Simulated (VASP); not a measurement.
# SnGe2N2 (C2/m) in VASP: single point with PBE

Aim: the single point of SnGe2N2 with PBE.

Program: VASP 6.6.1. These are calculated values, not measurements. Logs are shortened: lines on timing, memory, paths and dates and some standing lists are left out, and cuts for length are marked.

## (1) The cell of the first run

It takes space group C2/m (No. 12, monoclinic). The conventional cell has a = 5.457 Å, b = 3.109 Å, c = 8.800 Å, α = 90.00°, β = 92.46°, γ = 90.00°. Within 3.9 Å of Sn (site symmetry 2/m) lie 8 N at 2.83 to 3.80 Å and 6 Sn at 3.11 to 3.14 Å and 6 Ge at 3.42 to 3.88 Å. Ge (site symmetry m) has 3 N at 1.99 to 2.00 Å within 2.6 Å. Within 2.6 Å of N (site symmetry m) lie 3 Ge at 1.99 to 2.00 Å.

The cell was generated, and may not be a known phase.

## (2) Single point, PBE

Input file INCAR:

```
  PREC = Accurate
  ENCUT = 600
  EDIFF = 1E-6
  ISMEAR = 0
  SIGMA = 0.1
  LREAL = F
  LASPH = T
  NELM = 120
  ALGO = Normal
  ISIF = 2
  LWAVE = F
  LCHARG = F
  GGA = PE
  NBANDS = 34
  GGA_COMPAT = F
```

Input file KPOINTS:

```
regular mesh
0
Gamma
  6 6 2
```

Input file POSCAR:

```
SnGe2N2
1.0
    2.7284006107     -1.5546060707      0.0000000000
    2.7284006107      1.5546060707      0.0000000000
   -0.3771517474      0.0000000000      8.7921426330
Sn Ge N
1 2 2
Direct
    0.0000000000      0.0000000000      0.5000000000
    0.1922969704      0.1922969704      0.1355587200
    0.8077030296      0.8077030296      0.8644412800
    0.4713637490      0.4713637490      0.7671831434
    0.5286362510      0.5286362510      0.2328168566
```

Potentials or basis: VASP PAW PBE potentials, release 64 (Sn_d, Ge_d, N).

Run with:

```sh
$ cat potpaw_PBE.64/Sn_d/POTCAR potpaw_PBE.64/Ge_d/POTCAR potpaw_PBE.64/N/POTCAR > POTCAR
$ mpirun -np 1 vasp_std > vasp.out
```

OUTCAR:

```text
PREC = Accurate
   ENCUT = 600
   EDIFF = 1E-6
   ISMEAR = 0
   LREAL = F
   LASPH = T
   NELM = 120
   ISIF = 2
   GGA = PE

 ion  position               nearest neighbor table
   1  0.000  0.000  0.500-
   2  0.192  0.192  0.136-   5 1.99   5 2.00   5 2.00
   3  0.808  0.808  0.864-   4 1.99   4 2.00   4 2.00
   4  0.471  0.471  0.767-   3 1.99   3 2.00   3 2.00
   5  0.529  0.529  0.233-   2 1.99   2 2.00   2 2.00

  LATTYP: Found a base centered monoclinic cell.
 ALAT       =     5.4568012214
 B/A-ratio  =     0.5697865865
 C/A-ratio  =     1.6127082139
 COS(beta)  =    -0.0428570420

  Lattice vectors:

 A1 = (   2.7284006107,  -1.5546060707,   0.0000000000)
 A2 = (   2.7284006107,   1.5546060707,   0.0000000000)
 A3 = (  -0.3771517474,   0.0000000000,   8.7921426330)

Analysis of symmetry for initial positions (statically):
=====================================================================
 Subroutine PRICEL returns:
 Original cell was already a primitive cell.

 Routine SETGRP: Setting up the symmetry group for a
 base centered monoclinic supercell.

 Subroutine GETGRP returns: Found  4 space group operations
 (whereof  4 operations were pure point group operations)
 out of a pool of  4 trial point group operations.

The static configuration has the point symmetry C_2h.

Analysis of symmetry for dynamics (positions and initial velocities):
=====================================================================
 Subroutine PRICEL returns:
 Original cell was already a primitive cell.

 Routine SETGRP: Setting up the symmetry group for a
 base centered monoclinic supercell.

 Subroutine GETGRP returns: Found  4 space group operations
 (whereof  4 operations were pure point group operations)
 out of a pool of  4 trial point group operations.

The dynamic configuration has the point symmetry C_2h.

 Subroutine INISYM returns: Found  4 space group operations
 (whereof  4 operations are pure point group operations),
 and found     1 'primitive' translations

----------------------------------------------------------------------------------------

                                     Primitive cell

  volume of cell :      74.5853

  direct lattice vectors                    reciprocal lattice vectors
     2.728400611 -1.554606071  0.000000000     0.183257546 -0.321624886  0.007861099
     2.728400611  1.554606071  0.000000000     0.183257546  0.321624886  0.007861099
    -0.377151747  0.000000000  8.792142633     0.000000000  0.000000000  0.113737918

  length of vectors
     3.140218134  3.140218134  8.800228152     0.370253551  0.370253551  0.113737918

  position of ions in fractional coordinates (direct lattice)
     0.000000000  0.000000000  0.500000000
     0.192296970  0.192296970  0.135558720
     0.807703030  0.807703030  0.864441280
     0.471363749  0.471363749  0.767183143
     0.528636251  0.528636251  0.232816857

  ion indices of the primitive-cell ions
   primitive index   ion index
                 1           1
                 2           2
                 3           3
                 4           4
                 5           5

----------------------------------------------------------------------------------------

 KPOINTS: regular mesh

Automatic generation of k-mesh.
 Grid dimensions read from file:
 generate k-points for:    6    6    2

 Generating k-lattice:

  Cartesian coordinates                     Fractional coordinates (reciprocal lattice)
     0.030542924 -0.053604148  0.001310183     0.166666667  0.000000000  0.000000000
     0.030542924  0.053604148  0.001310183     0.000000000  0.166666667  0.000000000
     0.000000000  0.000000000  0.056868959     0.000000000  0.000000000  0.500000000

  Length of vectors
     0.061708925  0.061708925  0.056868959

  Shift w.r.t. Gamma in fractional coordinates (k-lattice)
     0.000000000  0.000000000  0.000000000

 Subroutine IBZKPT returns following result:
 ===========================================

 Found     26 irreducible k-points:

 Following reciprocal coordinates:
            Coordinates               Weight
  0.000000  0.000000  0.000000      1.000000
  0.166667  0.000000  0.000000      4.000000
  0.333333  0.000000  0.000000      4.000000
  0.500000  0.000000  0.000000      2.000000
  0.166667  0.166667  0.000000      2.000000
  0.333333  0.166667  0.000000      4.000000
[... 16 lines left out ...]
  0.333333  0.333333  0.500000      2.000000
  0.500000  0.333333  0.500000      4.000000
 [... further k-points ...]
   k-points           NKPTS =     26   k-points in BZ     NKDIM =     26   number of bands    NBANDS=     34
   number of dos      NEDOS =    301   number of ions     NIONS =      5
   total plane-waves  NPLWV =  54880
   dimension x,y,z NGX =    28 NGY =   28 NGZ =   70
   dimension x,y,z NGXF=    56 NGYF=   56 NGZF=  140
   ions per type =               1   2   2
   NGX,Y,Z   is equivalent  to a cutoff of  14.82, 14.82, 13.22 a.u.
   NGXF,Y,Z  is equivalent  to a cutoff of  29.65, 29.65, 26.45 a.u.
 SYSTEM =  unknown system
   PREC   = accura    normal or accurate (medium, high low for compatibility)
   ISTART =      0    job   : 0-new  1-cont  2-samecut
   ICHARG =      2    charge: 1-file 2-atom 10-const
   ISPIN  =      1    spin polarized calculation?
   LNONCOLLINEAR =      F non collinear calculations
   LSORBIT =      F    spin-orbit coupling
   LASPH  =      T    aspherical Exc in radial PAW
   ENCUT  =  600.0 eV  44.10 Ry    6.64 a.u.   6.27  6.27 17.58*2*pi/ulx,y,z
   NELM   =    120;   NELMIN=  2; NELMDL= -5     # of ELM steps
   EDIFF  = 0.1E-05   stopping-criterion for ELM
   LREAL  =      F    real-space projection
   EDIFFG = 0.1E-04   stopping-criterion for IOM
   NSW    =      0    number of steps for IOM
   IBRION =     -1    ionic relax: 0-MD 1-quasi-New 2-CG
   NFREE  =      0    steps in history (QN), initial steepest desc. (CG)
   ISIF   =      2    stress and relaxation
   ISYM   =      2    0-nonsym 1-usesym 2-fastsym
   POTIM  = 0.5000    time-step for ionic-motion
   TEBEG  =    0.0;   TEEND  =   0.0 temperature during run
   PSTRESS=    0.0 pullay stress
   NELECT =      52.0000    total number of electrons
   NUPDOWN=      -1.0000    fix difference up-down
   EMIN   =  10.00;   EMAX   =-10.00  energy-range for DOS
   EFERMI =   0.00;   METHOD = LEGACY
   ISMEAR =     0;   SIGMA  =   0.10  broadening in eV -4-tet -1-fermi 0-gaus
   EFERMI_NEDOS =   21; number of points for ismear=-14 and -15
   IALGO  =     38    algorithm
   IMIX   =      4    mixing-type and parameters
     AMIX     =   0.40;   BMIX     =  1.00
     AMIX_MAG =   1.60;   BMIX_MAG =  1.00
  volume/ion in A,a.u.               =      14.92       100.67
  Fermi-wavevector in a.u.,A,eV,Ry     =   1.451638  2.743197 28.670900  2.107252
  Thomas-Fermi vector in A             =   2.569112
   LORBIT       =      0    0 simple, 1 ext, 2 COOP (PROOUT), +10 PAW based schemes
   GGA     = PE    functional components
   LHFCALC =     F    Hartree Fock is set to
   AEXX    =    0.0000 exact exchange contribution
   IVDW    =     0    specifies the selected vdW correction
   LEPSILON=     F    determine dielectric tensor
   LRPA    =     F    only Hartree local field effects (RPA)
 non-spin polarized calculation
 Gauss-broadening in eV      SIGMA  =   0.10
  energy-cutoff  :      600.00
  volume of cell :       74.59
 maximum number of plane-waves:      2505
 NGX is ok and might be reduce to    28

 number of electron      51.9999983 magnetization

 Free energy of the ion-electron system (eV)
  ---------------------------------------------------
  ext. energy  EPLUGINS =         0.00000000
  ---------------------------------------------------
  free energy    TOTEN  =       -28.12176712 eV

  energy without entropy =      -28.11661609  energy(sigma->0) =      -28.11919160

 E-fermi :   7.6845     XC(G=0): -11.3163

 val. band max:        7.6276183553   @ k =   0.5000   0.3333   0.0000
 cond. band min:       7.7504018445   @ k =   0.3333   0.3333   0.0000
 fundamental gap:      0.1227834892
 Fermi energy:         7.6845225959

 k-point     1 :       0.0000    0.0000    0.0000
  band No.  band energies     occupation
      1     -17.2682      2.00000
      2     -17.2628      2.00000
      3     -17.2571      2.00000
      4     -17.2524      2.00000
      5     -17.2284      2.00000
      6     -17.2198      2.00000
[... 26 lines left out ...]
     33      15.1625      0.00000
     34      16.7316      0.00000

 k-point     2 :       0.1667    0.0000    0.0000
  band No.  band energies     occupation
      1     -17.2816      2.00000
      2     -17.2693      2.00000
      3     -17.2521      2.00000
      4     -17.2367      2.00000
      5     -17.2135      2.00000
      6     -17.2060      2.00000
[... 26 lines left out ...]
     33      14.8488      0.00000
     34      15.4071      0.00000

 k-point     3 :       0.3333    0.0000    0.0000
  band No.  band energies     occupation
      1     -17.3159      2.00000
      2     -17.2979      2.00000
      3     -17.2316      2.00000
      4     -17.2168      2.00000
      5     -17.2054      2.00000
      6     -17.2003      2.00000
[... 26 lines left out ...]
     33      14.0996      0.00000
     34      15.7395      0.00000
[... 704 lines left out ...]
 k-point    23 :       0.3333    0.3333    0.5000
  band No.  band energies     occupation
      1     -17.3136      2.00000
      2     -17.3014      2.00000
      3     -17.2331      2.00000
      4     -17.2179      2.00000
      5     -17.2040      2.00000
      6     -17.1992      2.00000
[... 26 lines left out ...]
     33      13.7131      0.00000
     34      15.3661      0.00000

 k-point    24 :       0.5000    0.3333    0.5000
  band No.  band energies     occupation
      1     -17.3137      2.00000
      2     -17.2986      2.00000
      3     -17.2372      2.00000
      4     -17.2182      2.00000
      5     -17.2109      2.00000
      6     -17.1969      2.00000
[... 26 lines left out ...]
     33      14.1636      0.00000
     34      15.1687      0.00000

 [... further k-points ...]

------------------------ aborting loop because EDIFF is reached ----------------------------------------

  FORCE on cell =-STRESS in cart. coord.  units (eV):
  Direction    XX          YY          ZZ          XY          YZ          ZX
  --------------------------------------------------------------------------------------
  -------------------------------------------------------------------------------------
  Total       -0.7159739     -1.4824681      0.8706876      0.0000000      0.0000000      0.2573870
  in kB      -15.3799370    -31.8451074     18.7033640      0.0000000      0.0000000      5.5289666
  external PRESSURE =      -9.5072268 kB  Pullay stress =       0.0000000 kB

 VOLUME and BASIS-vectors are now :
 -----------------------------------------------------------------------------
  energy-cutoff  :      600.00
  volume of cell :       74.59
      direct lattice vectors                 reciprocal lattice vectors
     2.728400611 -1.554606071  0.000000000     0.183257546 -0.321624886  0.007861099
     2.728400611  1.554606071  0.000000000     0.183257546  0.321624886  0.007861099
    -0.377151747  0.000000000  8.792142633     0.000000000  0.000000000  0.113737918

 POSITION                                       TOTAL-FORCE (eV/Angst)
 -----------------------------------------------------------------------------------
     -0.18858      0.00000      4.39607        -0.000000      0.000000      0.000000
      0.99820      0.00000      1.19185         0.081917     -0.000000     -0.173379
      4.08145      0.00000      7.60029        -0.081917     -0.000000      0.173379
      2.28279      0.00000      6.74518         0.034275     -0.000000      0.169929
      2.79686      0.00000      2.04696        -0.034275     -0.000000     -0.169929
 -----------------------------------------------------------------------------------
    total drift:                                0.000000     -0.000000      0.000000

  FREE ENERGIE OF THE ION-ELECTRON SYSTEM (eV)
  ---------------------------------------------------
  free  energy   TOTEN  =       -28.1217671201 eV

  energy  without entropy=      -28.1166160870  energy(sigma->0) =      -28.11919160
```

Run time: 70 s. Hardware: 1 thread of Intel Xeon 8481C, shared host; peak memory 0.26 GiB.

What came out:

```
Free energy            : -28.1218 eV
Pressure               : -1.0 GPa
Largest force          : 0.192 eV/Å
Band gap on the k mesh : zero (bands 26 and 27 overlap by 2.89 eV)
```

Forces in eV/Å, atoms in the order of the input:
```
Sn   0.000  0.000  0.000
Ge   0.082  0.000 -0.173
Ge  -0.082  0.000  0.173
N    0.034  0.000  0.170
N   -0.034  0.000 -0.170
```

Stress tensor (GPa, compression positive):
```
-1.54  0.00  0.55
 0.00 -3.18  0.00
 0.55  0.00  1.87
```

Levels at points of the mesh, in eV from the Fermi level:
```
           k point  band 24  band 25  band 26  band 27  band 28  band 29
(0.00, 0.00, 0.00)    -2.30    -1.03    -0.72     2.27     3.58     5.93
(0.50, 0.00, 0.00)    -3.47    -2.96    -2.11    -0.23     2.01     2.21
(0.50, 0.50, 0.00)    -3.60    -3.47    -2.32     0.61     1.76     2.61
(0.00, 0.00, 0.50)    -2.33    -2.32     0.83     1.81     3.62     5.89
(0.50, 0.00, 0.50)    -3.72    -3.03    -1.55    -0.47     2.26     3.37
(0.50, 0.50, 0.50)    -3.50    -3.39    -1.81    -0.71     2.92     3.39
```

Caveat: the k points lie up to 0.39 Å⁻¹ apart, too coarse for converged energies and pressures of a metal; spin-orbit coupling is left out, which moves the levels of the heavy elements.

The gap in the log of VASP goes by the Fermi energy; the results here count the filled bands.